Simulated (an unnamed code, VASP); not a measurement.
## One calculation of ZrNbTe3, two programs

```
CELL_PARAMETERS angstrom
3.76366 0.00000 0.00000
-1.88183 3.25943 0.00000
0.00000 0.00000 11.11411
ATOMIC_POSITIONS crystal
Zr 0.00000 0.00000 0.52364
Nb 0.66667 0.33333 0.17217
Te 0.33333 0.66667 0.33727
Te 0.66667 0.33333 0.69160
Te 0.33333 0.66667 0.01032
```

Alike in both runs: task single point; functional PBE; k mesh 6 × 6 × 2; occupations gaussian, width 0.1 eV; no spin polarisation.

|  | VASP | unnamed code |
| --- | --- | --- |
| version | VASP 6.6.1 | unnamed code |
| potentials or method | VASP PAW PBE potentials, release 64 (Zr_sv, Nb_sv, Te) | scalar-relativistic, plane waves, PAW |
| plane-wave cutoff (eV) | 500 | 420 |
| valence electrons in the cell | 43 | 73 |

The unnamed code gave:

- gap on the k mesh at the Fermi level (eV): none
- pressure (GPa): 0.1
- traceless stress, the component that is largest in VASP (GPa): 0.32
- rms of the force components (eV/Å): 0.054

Q: Estimate VASP's values.

A: gap on the k mesh at the Fermi level (eV): none; pressure (GPa): 0.0; traceless stress, the component that is largest in VASP (GPa): 0.35; rms of the force components (eV/Å): 0.057.

Atom by atom the forces differ by 0.007 eV/Å (rms over components). A gap of «none» marks a metal or a gap that the smearing closes. VASP's potentials hold 43 valence electrons a cell and the unnamed code's 73, so a difference there can come from the potentials and not from the codes.

Spin-orbit coupling is off throughout.

Run times:

|  | VASP | unnamed code |
| --- | --- | --- |
| wall time | not given | 3.8 s |
| run on | 1 core | 1 thread |
| processor | Intel Xeon 8481C | Intel Xeon 6975P-C (Granite Rapids) |
| launch command | `mpirun -np 1 vasp_std > vasp.out` | `dft run input.yaml --threads 1 --pin off --max-ram 2560MiB --backend cpu --events-out ev --progress --plain --runs-dir out` |

Each time is that of a single run on a shared host, so it is rough. A time includes anything else that the run computed. The unnamed code was a development build. These times show the scale of the cost.
